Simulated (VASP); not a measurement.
The system is Nb3B5.

```xyz
8
Lattice="-2.7614 2.7614 2.7614 2.7614 -2.7614 2.7614 2.7614 2.7614 -2.7614" Properties=species:S:1:pos:R:3 pbc="T T T"
Nb    2.7614    0.0000    0.0000
Nb    0.0000    0.0000    2.7614
Nb    0.0000    2.7614    0.0000
B     0.0000    0.0000    0.0000
B     1.3807    1.3807   -1.3807
B     1.3807   -1.3807    1.3807
B    -1.3807    1.3807    1.3807
B     1.3807    1.3807    1.3807
```

The cell was generated, and may not be a known phase.

```yaml
Program: VASP 6.6.1
Task: relaxation of cell and atoms
Functional: PBE
Potentials_or_basis: VASP PAW PBE potentials, release 64 (Nb_sv, B)
Cutoff: 500 eV
k_mesh: 4 × 4 × 4
Occupations: gaussian, width 0.2 eV
Spin: no spin polarisation
```

At the start: pressure 6.7 GPa; volume 10.53 Å³/atom.

Task: How do energy, volume and symmetry change on relaxing?

Result: Over 3 steps the energy falls by 6.3 meV/atom and the volume is 10.84 Å³/atom (+3.0 %); space group Im-3m (No. 229, to 0.1 Å) before and after.

Step by step:
| step | energy change (eV) | largest force (eV/Å) | pressure (GPa) | volume (Å³) |
| --- | --- | --- | --- | --- |
| 1 | 0.0000 | 0.0000 | 6.74 | 84.22 |
| 2 | 0.0187 | 0.0000 | -7.09 | 89.74 |
| 3 | -0.0507 | 0.0000 | -0.04 | 86.71 |

Final structure:
```cif
data_structure
_symmetry_space_group_name_H-M 'P 1'
_symmetry_Int_Tables_number 1
_cell_length_a 4.8295
_cell_length_b 4.8295
_cell_length_c 4.8295
_cell_angle_alpha 109.471
_cell_angle_beta 109.471
_cell_angle_gamma 109.471
_cell_volume 86.71
loop_
_atom_site_label
_atom_site_type_symbol
_atom_site_fract_x
_atom_site_fract_y
_atom_site_fract_z
_atom_site_occupancy
Nb1 Nb 0.00000 0.50000 0.50000 1
Nb2 Nb 0.50000 0.50000 0.00000 1
Nb3 Nb 0.50000 0.00000 0.50000 1
B1 B 0.00000 0.00000 0.00000 1
B2 B 0.00000 0.00000 0.50000 1
B3 B 0.00000 0.50000 0.00000 1
B4 B 0.50000 0.00000 0.00000 1
B5 B 0.50000 0.50000 0.50000 1
```

Caveat: the k points lie up to 0.40 Å⁻¹ apart in the final cell, too coarse for converged energies and pressures of a metal.

The PBE cell relaxation behind this (8 atoms in its input) took 63 s of wall time on one MPI rank of Intel Xeon 8481C. Command: `mpirun -np 1 vasp_std > vasp.out`. The host was shared with other jobs, which can slow a run.
